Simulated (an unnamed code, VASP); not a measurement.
## Zn2SiN2: VASP beside the unnamed code

The input INCAR:

```
PREC = Accurate
ENCUT = 600
EDIFF = 1E-6
ISMEAR = 0
SIGMA = 0.1
LREAL = F
LASPH = T
NELM = 120
ALGO = Normal
ISIF = 2
LWAVE = F
LCHARG = F
GGA = PE
NBANDS = 27
GGA_COMPAT = F
```

Contents of KPOINTS:

```
regular mesh
0
Gamma
  6 6 4
```

POSCAR

```
Zn2SiN2
1.0
    4.1052108200      0.0000000000      0.0000000000
   -2.0526054100      3.5552168600      0.0000000000
    0.0000000000      0.0000000000      4.8041709500
Zn Si N
2 1 2
Direct
    0.3333333300      0.6666666700      0.5000000000
    0.6666666700      0.3333333300      0.5000000000
    0.0000000000      0.0000000000      0.5000000000
    0.3333333300      0.6666666700      0.0000000000
    0.6666666700      0.3333333300      0.0000000000
```

Input for the unnamed code:

```yaml
crystal:
  lattice:
    - [4.10521082, 0.0, 0.0]
    - [-2.05260541, 3.55521686, 0.0]
    - [0.0, 0.0, 4.80417095]
  atoms:
    - { symbol: Zn, position: [0.33333333, 0.66666667, 0.5] }
    - { symbol: Zn, position: [0.66666667, 0.33333333, 0.5] }
    - { symbol: Si, position: [0.0, 0.0, 0.5] }
    - { symbol: "N", position: [0.33333333, 0.66666667, 0.0] }
    - { symbol: "N", position: [0.66666667, 0.33333333, 0.0] }
basis:
  ecutwfc: 420
kpoints:
  mp_grid: { grid: [6, 6, 4] }
hamiltonian:
  xc: pbe
scf:
  occupations: { method: gaussian, width: 0.1 }
  lower_state_search: "off"
output:
  forces: true
  stress: true
  eigenvalues: true
```

Alike in both runs: task single point; functional PBE; k mesh 6 × 6 × 4; occupations gaussian, width 0.1 eV; no spin polarisation.

|  | VASP | unnamed code |
| --- | --- | --- |
| version | VASP 6.6.1 | unnamed code |
| potentials or method | VASP PAW PBE potentials, release 64 (Zn, Si, N) | scalar-relativistic, plane waves, PAW |
| plane-wave cutoff (eV) | 600 | 420 |
| valence electrons in the cell | 38 | 38 |

The unnamed code gave:

| Property | Result |
| --- | --- |
| gap on the k mesh at the Fermi level (eV) | none |
| pressure (GPa) | 1.8 |
| traceless stress, the component that is largest in VASP (GPa) | -18.18 |

Q: Estimate VASP's values.

A: gap on the k mesh at the Fermi level (eV): none; pressure (GPa): 2.0; traceless stress, the component that is largest in VASP (GPa): -18.36.

A gap of «none» marks a metal or a gap that the smearing closes.

Time and hardware:

|  | VASP | unnamed code |
| --- | --- | --- |
| wall time | not given | 1.9 s |
| run on | 1 core | 1 thread |
| processor | Intel Xeon 8259CL | Arm Neoverse V2 |
| launch command | `mpirun -np 1 vasp_std > vasp.out` | `dft run input.yaml --threads 1 --pin off --max-ram 2560MiB --backend cpu --events-out ev --progress --plain --runs-dir out` |

Each run was timed once on a host shared with other jobs, which can slow it. A run may also have computed things that aren't shown. The unnamed code was a development build. These times show the scale of the cost.
